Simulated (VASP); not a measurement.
# TiO2 (P4_2/nmc) in VASP: a series of runs

Runs on TiO2. Level: r2SCAN. Tasks: single point.

Everything below comes from runs of VASP 6.6.1. Logs are shortened: lines on timing, memory, paths and dates and some standing lists are left out, and cuts for length are marked.

## 1. The cell of the first run

It takes space group P4_2/nmc (No. 137, tetragonal). The conventional cell has a = 3.367 Å, b = 3.367 Å, c = 5.205 Å, α = 90.00°, β = 90.00°, γ = 90.00°. Within 2.5 Å of Ti (site symmetry -4m2) lie 8 O at 1.88 to 2.43 Å. Within 2.7 Å of O (site symmetry 2mm) lie 4 Ti at 1.88 to 2.43 Å and 6 O at 2.55 to 2.60 Å.

## 2. Single point, r2SCAN

Contents of POSCAR:

```
TiO2
1.0
    3.3671171168      0.0000000000      0.0000000000
    0.0000000000      3.3671171168      0.0000000000
    0.0000000000      0.0000000000      5.2053215563
Ti O
2 4
Direct
    0.5000000000      0.5000000000      0.5000000000
    0.0000000000      0.0000000000      0.0000000000
    0.0000000000      0.5000000000      0.6626495867
    0.5000000000      0.0000000000      0.8373504133
    0.5000000000      0.0000000000      0.3373504133
    0.0000000000      0.5000000000      0.1626495867
```

Contents of INCAR.step1:

```
SYSTEM = TiO2
PREC = Accurate ; ENCUT = 520
ISMEAR = 0 ; SIGMA = 0.1
LREAL = .False. ; LASPH = .True.
NELM = 80 ; NBANDS = 33
GGA = PE ; ALGO = Normal
EDIFF = 1E-4 ; LWAVE = .True.
LCHARG = .False.
```

Contents of INCAR.step2:

```
SYSTEM = TiO2
PREC = Accurate ; ENCUT = 520
EDIFF = 1E-6 ; ISMEAR = 0
SIGMA = 0.1 ; LREAL = .False.
LASPH = .True. ; NELM = 80
ALGO = Normal ; ISIF = 2
LWAVE = .False. ; LCHARG = .True.
METAGGA = R2SCAN ; LMIXTAU = .True.
LELF = .True. ; LVHAR = .True.
NBANDS = 33 ; ISTART = 1
```

Contents of KPOINTS:

```
Automatic mesh
0
Gamma
  6 6 4
  0 0 0
```

Potentials or basis: VASP PAW PBE potentials, release 64 (Ti_sv, O).

The run is started by

```sh
$ cat potpaw_PBE.64/Ti_sv/POTCAR potpaw_PBE.64/O/POTCAR > POTCAR
$ cp INCAR.step1 INCAR
$ mpirun -np 1 vasp_std > vasp.out
$ cp INCAR.step2 INCAR
$ mpirun -np 1 vasp_std > vasp.out
```

OUTCAR:

```text
SYSTEM = TiO2
   PREC = Accurate
   ENCUT = 520
   EDIFF = 1E-6
   ISMEAR = 0
   LREAL = .False.
   LASPH = .True.
   NELM = 80
   ISIF = 2
   METAGGA = R2SCAN
   ISTART = 1

 ion  position               nearest neighbor table
   1  0.500  0.500  0.500-   3 1.88   5 1.88   5 1.88   3 1.88   4 2.43   4 2.43   6 2.43   6 2.43

   2  0.000  0.000  0.000-   4 1.88   6 1.88   6 1.88   4 1.88   3 2.43   5 2.43   3 2.43   5 2.43

   3  0.000  0.500  0.663-   1 1.88   1 1.88   2 2.43   2 2.43
   4  0.500  0.000  0.837-   2 1.88   2 1.88   1 2.43   1 2.43
   5  0.500  0.000  0.337-   1 1.88   1 1.88   2 2.43   2 2.43
   6  0.000  0.500  0.163-   2 1.88   2 1.88   1 2.43   1 2.43

  LATTYP: Found a simple tetragonal cell.
 ALAT       =     3.3671171168
 C/A-ratio  =     1.5459282751

  Lattice vectors:

 A1 = (   3.3671171168,   0.0000000000,   0.0000000000)
 A2 = (   0.0000000000,   3.3671171168,   0.0000000000)
 A3 = (   0.0000000000,   0.0000000000,   5.2053215563)

Analysis of symmetry for initial positions (statically):
=====================================================================
 Subroutine PRICEL returns:
 Original cell was already a primitive cell.

 Routine SETGRP: Setting up the symmetry group for a
 simple tetragonal supercell.

 Subroutine GETGRP returns: Found 16 space group operations
 (whereof  8 operations were pure point group operations)
 out of a pool of 16 trial point group operations.

The static configuration has the point symmetry D_2d.
 The point group associated with its full space group is D_4h.

Analysis of symmetry for dynamics (positions and initial velocities):
=====================================================================
 Subroutine PRICEL returns:
 Original cell was already a primitive cell.

 Routine SETGRP: Setting up the symmetry group for a
 simple tetragonal supercell.

 Subroutine GETGRP returns: Found 16 space group operations
 (whereof  8 operations were pure point group operations)
 out of a pool of 16 trial point group operations.

The dynamic configuration has the point symmetry D_2d.
 The point group associated with its full space group is D_4h.

 Subroutine INISYM returns: Found 16 space group operations
 (whereof  8 operations are pure point group operations),
 and found     1 'primitive' translations

----------------------------------------------------------------------------------------

                                     Primitive cell

  volume of cell :      59.0152

  direct lattice vectors                    reciprocal lattice vectors
     3.367117117  0.000000000  0.000000000     0.296989967  0.000000000  0.000000000
     0.000000000  3.367117117  0.000000000     0.000000000  0.296989967  0.000000000
     0.000000000  0.000000000  5.205321556     0.000000000  0.000000000  0.192111090

  length of vectors
     3.367117117  3.367117117  5.205321556     0.296989967  0.296989967  0.192111090

  position of ions in fractional coordinates (direct lattice)
     0.500000000  0.500000000  0.500000000
     0.000000000  0.000000000  0.000000000
     0.000000000  0.500000000  0.662649587
     0.500000000  0.000000000  0.837350413
     0.500000000  0.000000000  0.337350413
     0.000000000  0.500000000  0.162649587

  ion indices of the primitive-cell ions
   primitive index   ion index
                 1           1
                 2           2
                 3           3
                 4           4
                 5           5
                 6           6

----------------------------------------------------------------------------------------

 KPOINTS: Automatic mesh

Automatic generation of k-mesh.
 Grid dimensions read from file:
 generate k-points for:    6    6    4

 Generating k-lattice:

  Cartesian coordinates                     Fractional coordinates (reciprocal lattice)
     0.049498328  0.000000000  0.000000000     0.166666667  0.000000000  0.000000000
     0.000000000  0.049498328  0.000000000     0.000000000  0.166666667  0.000000000
     0.000000000  0.000000000  0.048027773     0.000000000  0.000000000  0.250000000

  Length of vectors
     0.049498328  0.049498328  0.048027773

  Shift w.r.t. Gamma in fractional coordinates (k-lattice)
     0.000000000  0.000000000  0.000000000

 Subroutine IBZKPT returns following result:
 ===========================================

 Found     30 irreducible k-points:

 Following reciprocal coordinates:
            Coordinates               Weight
  0.000000  0.000000  0.000000      1.000000
  0.166667  0.000000  0.000000      4.000000
  0.333333  0.000000  0.000000      4.000000
  0.500000  0.000000  0.000000      2.000000
  0.166667  0.166667  0.000000      4.000000
  0.333333  0.166667  0.000000      8.000000
[... 16 lines left out ...]
  0.333333  0.000000  0.500000      4.000000
  0.500000  0.000000  0.500000      2.000000
 [... further k-points ...]
   k-points           NKPTS =     30   k-points in BZ     NKDIM =     30   number of bands    NBANDS=     33
   number of dos      NEDOS =    301   number of ions     NIONS =      6
   total plane-waves  NPLWV =  31360
   dimension x,y,z NGX =    28 NGY =   28 NGZ =   40
   dimension x,y,z NGXF=    56 NGYF=   56 NGZF=   80
   ions per type =               2   4
   NGX,Y,Z   is equivalent  to a cutoff of  13.82, 13.82, 12.78 a.u.
   NGXF,Y,Z  is equivalent  to a cutoff of  27.65, 27.65, 25.55 a.u.
 SYSTEM =  TiO2
   PREC   = accura    normal or accurate (medium, high low for compatibility)
   ISTART =      1    job   : 0-new  1-cont  2-samecut
   ICHARG =      0    charge: 1-file 2-atom 10-const
   ISPIN  =      1    spin polarized calculation?
   LNONCOLLINEAR =      F non collinear calculations
   LSORBIT =      F    spin-orbit coupling
   LASPH  =      T    aspherical Exc in radial PAW
   ENCUT  =  520.0 eV  38.22 Ry    6.18 a.u.   6.26  6.26  9.68*2*pi/ulx,y,z
   NELM   =     80;   NELMIN=  2; NELMDL=  0     # of ELM steps
   EDIFF  = 0.1E-05   stopping-criterion for ELM
   LREAL  =      F    real-space projection
   EDIFFG = 0.1E-04   stopping-criterion for IOM
   NSW    =      0    number of steps for IOM
   IBRION =     -1    ionic relax: 0-MD 1-quasi-New 2-CG
   NFREE  =      0    steps in history (QN), initial steepest desc. (CG)
   ISIF   =      2    stress and relaxation
   ISYM   =      2    0-nonsym 1-usesym 2-fastsym
   POTIM  = 0.5000    time-step for ionic-motion
   TEBEG  =    0.0;   TEEND  =   0.0 temperature during run
   PSTRESS=    0.0 pullay stress
   NELECT =      48.0000    total number of electrons
   NUPDOWN=      -1.0000    fix difference up-down
   EMIN   =  10.00;   EMAX   =-10.00  energy-range for DOS
   EFERMI =   0.00;   METHOD = LEGACY
   ISMEAR =     0;   SIGMA  =   0.10  broadening in eV -4-tet -1-fermi 0-gaus
   EFERMI_NEDOS =   21; number of points for ismear=-14 and -15
   IALGO  =     38    algorithm
   IMIX   =      4    mixing-type and parameters
     AMIX     =   0.40;   BMIX     =  1.00
     AMIX_MAG =   1.60;   BMIX_MAG =  1.00
  volume/ion in A,a.u.               =       9.84        66.38
  Fermi-wavevector in a.u.,A,eV,Ry     =   1.528154  2.887793 31.773086  2.335256
  Thomas-Fermi vector in A             =   2.635952
   LORBIT       =      0    0 simple, 1 ext, 2 COOP (PROOUT), +10 PAW based schemes
   METAGGA = R2SCAN    functional components
   LHFCALC =     F    Hartree Fock is set to
   AEXX    =    0.0000 exact exchange contribution
   IVDW    =     0    specifies the selected vdW correction
   LEPSILON=     F    determine dielectric tensor
   LRPA    =     F    only Hartree local field effects (RPA)
 non-spin polarized calculation
 Gauss-broadening in eV      SIGMA  =   0.10
  energy-cutoff  :      520.00
  volume of cell :       59.02
 maximum number of plane-waves:      1624
 NGX is ok and might be reduce to    28

 number of electron      48.0000023 magnetization

 Free energy of the ion-electron system (eV)
  ---------------------------------------------------
  ext. energy  EPLUGINS =         0.00000000
  ---------------------------------------------------
  free energy    TOTEN  =       -69.09456545 eV

  energy without entropy =      -69.09456545  energy(sigma->0) =      -69.09456545

 E-fermi :   5.4743     XC(G=0): -12.5699

 val. band max:        5.0364980182   @ k =   0.0000   0.0000   0.5000
 cond. band min:       7.9901388647   @ k =   0.0000   0.0000   0.0000
 fundamental gap:      2.9536408465
 Fermi energy:         5.4742977430

 k-point     1 :       0.0000    0.0000    0.0000
  band No.  band energies     occupation
      1     -53.6102      2.00000
      2     -53.5930      2.00000
      3     -28.9538      2.00000
      4     -28.7775      2.00000
      5     -28.7295      2.00000
      6     -28.7295      2.00000
[... 25 lines left out ...]
     32      11.8349      0.00000
     33      11.8349      0.00000

 k-point     2 :       0.1667    0.0000    0.0000
  band No.  band energies     occupation
      1     -53.6065      2.00000
      2     -53.5916      2.00000
      3     -28.9379      2.00000
      4     -28.7975      2.00000
      5     -28.7643      2.00000
      6     -28.7411      2.00000
[... 25 lines left out ...]
     32      11.2935      0.00000
     33      11.7582      0.00000
[... 754 lines left out ...]
     32      11.6270      0.00000
     33      11.7438      0.00000

 k-point    24 :       0.5000    0.0000    0.5000
  band No.  band energies     occupation
      1     -53.5913      2.00000
      2     -53.5913      2.00000
      3     -28.9556      2.00000
      4     -28.9556      2.00000
      5     -28.7993      2.00000
      6     -28.7993      2.00000
[... 25 lines left out ...]
     32      11.3414      0.00000
     33      11.9550      0.00000

 [... further k-points ...]

------------------------ aborting loop because EDIFF is reached ----------------------------------------

  FORCE on cell =-STRESS in cart. coord.  units (eV):
  Direction    XX          YY          ZZ          XY          YZ          ZX
  --------------------------------------------------------------------------------------
  -------------------------------------------------------------------------------------
  Total        0.7068299      0.7068299      0.2874552      0.0000000      0.0000000     -0.0000000
  in kB       19.1894048     19.1894048      7.8039907      0.0000000      0.0000000     -0.0000000
  external PRESSURE =      15.3942668 kB  Pullay stress =       0.0000000 kB

 VOLUME and BASIS-vectors are now :
 -----------------------------------------------------------------------------
  energy-cutoff  :      520.00
  volume of cell :       59.02
      direct lattice vectors                 reciprocal lattice vectors
     3.367117117  0.000000000  0.000000000     0.296989967  0.000000000  0.000000000
     0.000000000  3.367117117  0.000000000     0.000000000  0.296989967  0.000000000
     0.000000000  0.000000000  5.205321556     0.000000000  0.000000000  0.192111090

 POSITION                                       TOTAL-FORCE (eV/Angst)
 -----------------------------------------------------------------------------------
      1.68356      1.68356      2.60266         0.000000     -0.000000     -0.000000
      0.00000      0.00000      0.00000         0.000000     -0.000000     -0.000000
      0.00000      1.68356      3.44930         0.000000     -0.000000      0.096981
      1.68356      0.00000      4.35868         0.000000      0.000000     -0.096981
      1.68356      0.00000      1.75602         0.000000     -0.000000     -0.096981
      0.00000      1.68356      0.84664         0.000000     -0.000000      0.096981
 -----------------------------------------------------------------------------------
    total drift:                                0.000000      0.000000      0.000000

  FREE ENERGIE OF THE ION-ELECTRON SYSTEM (eV)
  ---------------------------------------------------
  free  energy   TOTEN  =       -69.0945654519 eV

  energy  without entropy=      -69.0945654519  energy(sigma->0) =      -69.09456545
```

It took 5.7 min on 1 thread of AMD EPYC 7R43 (Zen 3), shared host; peak memory 0.17 GiB.

What came out:

- Free energy: -69.0946 eV
- Pressure: 1.5 GPa
- Largest force: 0.097 eV/Å
- Band gap on the k mesh: 2.95 eV (least direct gap 2.98 eV)

Forces in eV/Å, atoms in the order of the input:
```
Ti   0.000  0.000  0.000
Ti   0.000  0.000  0.000
O    0.000  0.000  0.097
O    0.000  0.000 -0.097
O    0.000  0.000 -0.097
O    0.000  0.000  0.097
```

Stress tensor (GPa, compression positive):
```
1.92 0.00 0.00
0.00 1.92 0.00
0.00 0.00 0.78
```

Levels at points of the mesh, in eV from the valence-band top:
| k point | band 22 | band 23 | band 24 | band 25 | band 26 | band 27 |
| --- | --- | --- | --- | --- | --- | --- |
| (0.00, 0.00, 0.00) | -0.44 | -0.03 | -0.03 | 2.95 | 3.39 | 3.81 |
| (0.50, 0.00, 0.00) | -1.39 | -0.34 | -0.34 | 3.29 | 3.29 | 4.23 |
| (0.50, 0.50, 0.00) | -1.12 | -0.62 | -0.62 | 3.20 | 3.20 | 3.86 |
| (0.00, 0.00, 0.50) | -1.60 | 0.00 | 0.00 | 3.17 | 3.17 | 4.33 |
| (0.50, 0.00, 0.50) | -1.88 | -0.68 | -0.68 | 3.18 | 3.18 | 3.90 |
| (0.50, 0.50, 0.50) | -2.10 | -0.34 | -0.34 | 3.54 | 3.54 | 4.13 |

Caveat: the PAW data sets were made with another functional, which shifts forces and pressure a little. A k mesh can miss the band edges.

(Continued in part 2 of 2.)
